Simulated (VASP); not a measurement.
# Ti12H (a cell with a defect) in VASP: a series of runs, part 2 of 2

VASP 6.6.1. The steps go on from the part before.

**3. Single point, PBE+D3(BJ)**

Input file INCAR:

```
PREC = Accurate ; ENCUT = 520
EDIFF = 1E-6 ; ISMEAR = -1
SIGMA = 0.1 ; LREAL = F
LASPH = T ; NELM = 80
ALGO = Normal ; ISIF = 2
LWAVE = F ; LCHARG = F
GGA = PE ; IVDW = 12
NBANDS = 84
```

Input file KPOINTS:

```
regular mesh
0
Gamma
  2 2 2
```

Input file POSCAR:

```
Ti12H
1.0
    5.9000000000      0.0000000000      0.0000000000
   -4.4250000000      7.6643250000      0.0000000000
    0.0000000000      0.0000000000      4.6846000000
Ti H
12 1
Direct
    0.0370575000      0.0178619774      0.0166929941
    0.1350232751      0.2158050448      0.4734449046
    0.0067850287      0.3233291908      0.0092643982
    0.1733074129      0.5715963245      0.4904580967
   -0.0150425662      0.6727794033      0.0117405968
    0.1308046523      0.8685304968      0.5151346967
    0.5101008411     -0.0038881441     -0.0227767579
    0.6570034787      0.2188972936      0.4874482346
    0.5114785320      0.3536775907      0.0247192930
    0.6723793476      0.5614323505      0.4815565897
    0.5010851173      0.6409044502     -0.0368014345
    0.6698780728      0.8868882778      0.5270247193
    0.6608377891      0.2222243968      0.9462067199
```

Potentials or basis: VASP PAW PBE potentials, release 64 (Ti_sv, H).

Launch:

```console
$ cat potpaw_PBE.64/Ti_sv/POTCAR potpaw_PBE.64/H/POTCAR > POTCAR
$ mpirun -np 1 vasp_std > vasp.out
```

OUTCAR:

```text
PREC = Accurate
   ENCUT = 520
   EDIFF = 1E-6
   ISMEAR = -1
   LREAL = F
   LASPH = T
   NELM = 80
   ISIF = 2
   GGA = PE
   IVDW = 12
 IVDW          = 12

 ion  position               nearest neighbor table
   1  0.037  0.018  0.017-   2 2.64   3 2.80   6 2.87   6 2.88   9 2.89   7 2.90   5 2.91
   2  0.135  0.216  0.473-   3 2.63   1 2.64   8 2.83  12 2.84   9 2.85   3 2.92
[... 922 lines left out ...]

 VOLUME and BASIS-vectors are now :
 -----------------------------------------------------------------------------
  energy-cutoff  :      520.00
  volume of cell :      211.84
      direct lattice vectors                 reciprocal lattice vectors
     5.900000000  0.000000000  0.000000000     0.169491525  0.097855976  0.000000000
    -4.425000000  7.664325000  0.000000000     0.000000000  0.130474634  0.000000000
     0.000000000  0.000000000  4.684600000     0.000000000  0.000000000  0.213465397

 POSITION                                       TOTAL-FORCE (eV/Angst)
 -----------------------------------------------------------------------------------
      0.13960      0.13690      0.07820        -0.053431     -0.764448     -0.437834
     -0.15830      1.65400      2.21790         0.651181      0.541335      1.298566
     -1.39070      2.47810      0.04340        -0.086703      0.931483     -0.685093
     -1.50680      4.38090      2.29760        -0.160649     -0.784024     -0.080245
      2.83420      5.15640      0.05500         0.979960     -0.075182     -0.417978
     -3.07150      6.65670      2.41320         0.582517      1.198225     -0.087879
     -1.39820      7.63452      4.57790        -0.319351     -1.105097      0.668292
      2.90770      1.67770      2.28350        -0.379499     -0.111715      0.402385
      1.45270      2.71070      0.11580         0.021518     -0.944552     -0.569760
      1.48270      4.30300      2.25590        -0.322902     -0.481726      0.480536
      0.12040      4.91210      4.51220        -0.812494      1.488519      0.615762
      0.02780      6.79740      2.46890        -0.028991     -0.171302     -0.688736
      2.91560      1.70320      4.43260        -0.071157      0.278484     -0.498014
 -----------------------------------------------------------------------------------
    total drift:                                0.000133      0.000257      0.000272

  FREE ENERGIE OF THE ION-ELECTRON SYSTEM (eV)
  ---------------------------------------------------
  free  energy   TOTEN  =      -103.9221836192 eV

  energy  without entropy=     -103.3300587551  energy(sigma->0) =     -103.62612119
```

OSZICAR:

```text
N       E                     dE             d eps       ncg     rms          rms(c)
DAV:   1     0.215667499083E+04    0.21567E+04   -0.71102E+04  1344   0.215E+03
DAV:   2     0.212901133218E+03   -0.19438E+04   -0.19150E+04  1344   0.688E+02
DAV:   3    -0.537912732152E+02   -0.26669E+03   -0.25562E+03  2000   0.218E+02
[... 14 lines left out ...]
DAV:  18    -0.966331858529E+02   -0.44785E-04   -0.59577E-04  1928   0.178E-01    0.563E-02
DAV:  19    -0.966331461925E+02    0.39660E-04   -0.35717E-04  1716   0.160E-01    0.147E-02
DAV:  20    -0.966331466081E+02   -0.41557E-06   -0.52791E-05  1936   0.502E-02    0.131E-02
DAV:  21    -0.966331450863E+02    0.15218E-05   -0.19767E-05  1752   0.379E-02    0.605E-03
DAV:  22    -0.966331455942E+02   -0.50795E-06   -0.54914E-06  1280   0.175E-02
   1 F= -.10392218E+03 E0= -.10362612E+03  d E =-.592125E+00
```

stdout:

```text
POSCAR found type information on POSCAR TiH
 POSCAR found :  2 types and      13 ions
 scaLAPACK will be used
 LDA part: xc-table for (Slater+PW92), standard interpolation
 POSCAR, INCAR and KPOINTS ok, starting setup
 FFT: planning ... GRIDC
 FFT: planning ... GRID_SOFT
 FFT: planning ... GRID
 WAVECAR not read
 entering main loop
```

Wall time 3.3 min (1 thread of AMD EPYC 9R45 (Zen 5), shared host); peak memory 0.36 GiB.

What came out:

```
Free energy                : -103.9222 eV
Pressure                   : -3.6 GPa
Largest force              : 1.804 eV/Å
Band gap on the k mesh     : zero (an odd number of electrons rules out a gap without spin polarisation)
Dispersion energy per atom : -0.561 eV
```

Forces on the atoms (eV/Å):
```
Ti  -0.053 -0.764 -0.438
Ti   0.651  0.541  1.299
Ti  -0.087  0.931 -0.685
Ti  -0.161 -0.784 -0.080
Ti   0.980 -0.075 -0.418
Ti   0.583  1.198 -0.088
Ti  -0.319 -1.105  0.668
Ti  -0.379 -0.112  0.402
Ti   0.022 -0.945 -0.570
Ti  -0.323 -0.482  0.481
Ti  -0.812  1.489  0.616
Ti  -0.029 -0.171 -0.689
H   -0.071  0.278 -0.498
```

Levels at points of the mesh, in eV from the Fermi level:
```tsv
k point	band 70	band 71	band 72	band 73	band 74	band 75
(0.00, 0.00, 0.00)	-0.42	0.05	0.18	0.36	0.41	0.42
(0.50, 0.00, 0.00)	-0.59	-0.29	-0.12	-0.07	0.07	0.31
(0.00, 0.50, 0.00)	-0.16	-0.13	0.04	0.13	0.26	0.34
(0.50, 0.50, 0.00)	-0.48	-0.43	-0.08	-0.06	0.16	0.28
(0.00, 0.00, 0.50)	-0.26	-0.05	-0.03	0.13	0.16	0.24
(0.50, 0.00, 0.50)	-0.38	-0.35	-0.30	-0.18	-0.12	-0.09
(0.00, 0.50, 0.50)	-0.31	-0.14	-0.11	0.14	0.16	0.27
(0.50, 0.50, 0.50)	-0.43	-0.28	-0.21	-0.08	-0.04	-0.02
```

Caveat: the k points lie up to 0.67 Å⁻¹ apart, too coarse for converged energies and pressures of a metal.

**4. Single point, PBE+D3(BJ)**

Input file INCAR:

```
SYSTEM = Ti12H
  PREC = Accurate
  ENCUT = 520
  EDIFF = 1E-6
  ISMEAR = -1
  SIGMA = 0.1
  LREAL = .False.
  LASPH = .True.
  NELM = 100
  ALGO = Normal
  ISIF = 2
  LWAVE = .False.
  LCHARG = .False.
  GGA = PE
  IVDW = 12
  NBANDS = 84
```

Input file KPOINTS:

```
regular mesh
0
Gamma
  2 2 2
  0 0 0
```

Input file POSCAR:

```
Ti12H
1.0
    5.9000000000      0.0000000000      0.0000000000
   -4.4250000000      7.6643250000      0.0000000000
    0.0000000000      0.0000000000      4.6846000000
Ti H
12 1
Direct
    0.0625276490      0.0251555095      0.0234385006
    0.1228958741      0.2152961937      0.4820475601
    0.0046210569      0.3215286408      0.0016223370
    0.1668732967      0.5740231527      0.4857618580
   -0.0090865997      0.6815342512      0.0158818256
    0.1249465182      0.8680868831      0.5286257098
    0.5162594679     -0.0046709919     -0.0351790975
    0.6403182852      0.2129215554      0.4812150450
    0.5191997181      0.3552041439      0.0315074926
    0.6706509980      0.5599188448      0.4791230841
    0.4978691181      0.6358028920     -0.0527472997
    0.6726124935      0.8828957540      0.5375058703
    0.6694920829      0.2289046981      0.9044101951
```

Launch:

```console
$ cat potpaw_PBE.64/Ti_sv/POTCAR potpaw_PBE.64/H/POTCAR > POTCAR
$ mpirun -np 1 vasp_std > vasp.out
```

Run time: 3.3 min. Hardware: 1 thread of AMD EPYC 9R45 (Zen 5), shared host; peak memory 0.36 GiB.

Results (log left out):

- Free energy: -103.6669 eV
- Pressure: -3.3 GPa
- Largest force: 1.901 eV/Å
- Band gap on the k mesh: zero (an odd number of electrons rules out a gap without spin polarisation)
- Dispersion energy per atom: -0.561 eV

Forces in eV/Å, atoms in the order of the input:
```
Ti  -0.254 -0.715 -0.284
Ti   0.550  0.659  1.020
Ti   0.171  0.902 -0.384
Ti  -0.096 -0.935 -0.120
Ti   0.884 -0.143 -0.398
Ti   0.701  1.058 -0.332
Ti  -0.252 -0.438  1.033
Ti  -0.243 -0.073  0.350
Ti  -0.001 -0.956 -0.708
Ti  -0.383 -0.517  0.394
Ti  -0.834  1.390  0.993
Ti   0.015 -0.015 -1.089
H   -0.261 -0.217 -0.477
```

Stress tensor (GPa, compression positive):
```
-4.47 -2.07 -0.08
-2.07 -2.88  0.32
-0.08  0.32 -2.60
```

Levels at points of the mesh, in eV from the Fermi level:
```
           k point  band 68  band 69  band 70  band 71  band 72  band 73  band 74  band 75  band 76  band 77
(0.00, 0.00, 0.00)    -0.67    -0.48    -0.38    -0.07     0.05     0.26     0.31     0.44     0.47     0.64
(0.50, 0.00, 0.00)    -0.73    -0.66    -0.60    -0.26    -0.18    -0.03     0.06     0.23     0.31     0.49
(0.00, 0.50, 0.00)    -0.57    -0.30    -0.14    -0.09    -0.09     0.07     0.19     0.31     0.39     0.59
(0.50, 0.50, 0.00)    -0.75    -0.51    -0.43    -0.39    -0.04     0.01     0.05     0.15     0.31     0.43
(0.00, 0.00, 0.50)    -0.38    -0.28    -0.20    -0.08     0.00     0.16     0.17     0.26     0.33     0.39
(0.50, 0.00, 0.50)    -0.49    -0.45    -0.40    -0.32    -0.28    -0.14    -0.08    -0.04     0.12     0.28
(0.00, 0.50, 0.50)    -0.46    -0.36    -0.29    -0.11    -0.10     0.10     0.15     0.25     0.36     0.49
(0.50, 0.50, 0.50)    -0.55    -0.49    -0.43    -0.26    -0.23    -0.06    -0.04    -0.02     0.15     0.23
```

Caveat: the k points lie up to 0.67 Å⁻¹ apart, too coarse for converged energies and pressures of a metal.

**5. Single point, PBE+D3(BJ)**

Input file INCAR:

```
ALGO = Normal
EDIFF = 1E-7
ENCUT = 520
GGA = PE
ISIF = 2
ISMEAR = -1
IVDW = 12
LASPH = True
LCHARG = True
LELF = True
LREAL = False
LVHAR = True
LWAVE = False
NBANDS = 84
NELM = 100
PREC = Accurate
SIGMA = 0.1
```

Input file KPOINTS:

```
k-points
0
Gamma
  2 2 2
```

Input file POSCAR:

```
Ti12H
1.0
    5.9000000000      0.0000000000      0.0000000000
   -4.4250000000      7.6643250000      0.0000000000
    0.0000000000      0.0000000000      4.6846000000
Ti H
12 1
Direct
    0.0730450554      0.0212804128      0.0234598472
    0.1299004425      0.2247034148      0.5153481621
    0.0091697798      0.3317969945     -0.0161806771
    0.1480250088      0.5619542491      0.4776928660
    0.0123378955      0.6876143692      0.0103103787
    0.1456219530      0.8834959373      0.5328736712
    0.5132493798     -0.0122776631     -0.0222430944
    0.6170752622      0.2049365078      0.4752166674
    0.5164932961      0.3426916265      0.0199590146
    0.6551197890      0.5506681932      0.4867437988
    0.4946962549      0.6520469839     -0.0436750203
    0.6746565405      0.8788640878      0.5204926781
    0.6839381293      0.2233073363      0.8463903001
```

Launch:

```console
$ cat potpaw_PBE.64/Ti_sv/POTCAR potpaw_PBE.64/H/POTCAR > POTCAR
$ mpirun -np 1 vasp_std > vasp.out
```

Wall time 4.1 min (1 thread of AMD EPYC 9R45 (Zen 5), shared host); peak memory 0.37 GiB.

The run converged. Its results:

```yaml
Free_energy: -104.2913 eV
Pressure: -4.9 GPa
Largest_force: 0.933 eV/Å
Band_gap_on_the_k_mesh: zero (an odd number of electrons rules out a gap without spin polarisation)
Dispersion_energy_per_atom: -0.561 eV
```

Forces on the atoms (eV/Å):
```
Ti  -0.881 -0.264  0.158
Ti   0.424  0.159 -0.394
Ti   0.212  0.468  0.554
Ti   0.176 -0.433 -0.039
Ti  -0.002 -0.546 -0.007
Ti   0.586 -0.022 -0.635
Ti   0.366  0.358  0.518
Ti   0.203  0.054 -0.092
Ti  -0.099  0.061 -0.629
Ti  -0.253 -0.097  0.091
Ti   0.116  0.287  0.593
Ti  -0.396  0.165 -0.708
H   -0.451 -0.192  0.590
```

Stress tensor (GPa, compression positive):
```
-6.63 -1.71  0.37
-1.71 -4.97  0.33
 0.37  0.33 -3.13
```

Levels at points of the mesh, in eV from the Fermi level:
```tsv
k point	band 70	band 71	band 72	band 73	band 74	band 75
(0.00, 0.00, 0.00)	-0.39	-0.15	0.08	0.30	0.47	0.51
(0.50, 0.00, 0.00)	-0.58	-0.39	-0.19	0.00	0.11	0.29
(0.00, 0.50, 0.00)	-0.12	-0.11	-0.02	0.04	0.16	0.36
(0.50, 0.50, 0.00)	-0.47	-0.39	-0.14	0.04	0.10	0.18
(0.00, 0.00, 0.50)	-0.24	-0.10	0.01	0.08	0.17	0.24
(0.50, 0.00, 0.50)	-0.44	-0.31	-0.25	-0.18	-0.06	-0.04
(0.00, 0.50, 0.50)	-0.30	-0.18	-0.01	0.01	0.17	0.23
(0.50, 0.50, 0.50)	-0.37	-0.25	-0.18	-0.06	-0.05	0.07
```

Caveat: the k points lie up to 0.67 Å⁻¹ apart, too coarse for converged energies and pressures of a metal.

**6. Overview**

```csv
cell,gap on the mesh (eV),pressure (GPa),largest force (eV/Å)
"as given, atomic positions A",none,-5.8,0.03
"as given, atomic positions B",none,-3.6,1.80
"as given, atomic positions C",none,-3.3,1.90
"as given, atomic positions D",none,-4.9,0.93
```

Alike in all rows: task single point; level PBE+D3(BJ); potentials or basis VASP PAW PBE potentials, release 64 (Ti_sv, H); no spin polarisation; k mesh 2 × 2 × 2; cutoff (eV) 520; smearing fermi-dirac 0.1 eV.

Caveats: all runs use coarse meshes.

Total energies depend on the potentials used, so only differences within one code and one set of settings carry meaning.
